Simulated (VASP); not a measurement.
# Ni: single point with r2SCAN

The system is Ni.

```
CELL_PARAMETERS angstrom
0.00000 1.73306 1.73306
1.73306 0.00000 1.73306
1.73306 1.73306 0.00000
ATOMIC_POSITIONS crystal
Ni 0.00000 0.00000 0.00000
```

```yaml
Program: VASP 6.6.1
Task: single point
Functional: r2SCAN
Potentials_or_basis: VASP PAW PBE potentials, release 64 (Ni)
Cutoff: 520 eV
k_mesh: 5 × 5 × 5
Occupations: fermi-dirac, width 0.1 eV
Spin: no spin polarisation
```

- Pressure: 3.4 GPa
- Band gap on the k mesh: zero (band 5 reaches 9.70 eV, above the bottom of band 6 at 8.81 eV)

Levels at points of the mesh, in eV from the Fermi level:
```csv
k point,band 2,band 3,band 4,band 5,band 6,band 7,band 8,band 9
"(0.00, 0.00, 0.00)",-2.04,-2.04,-2.04,-0.91,-0.91,25.03,29.71,29.71
```

Wall time 5.5 s on 1 thread of Intel(R) Xeon(R) 6975P-C (Granite Rapids) (shared host), peak memory 0.12 GiB.

Caveat: the k points lie up to 0.63 Å⁻¹ apart; the PAW data sets were made with another functional, which shifts forces and pressure a little; the run has no spin polarisation. Spin polarisation is off, so any magnetic state and its effect on volume and gap are missing.
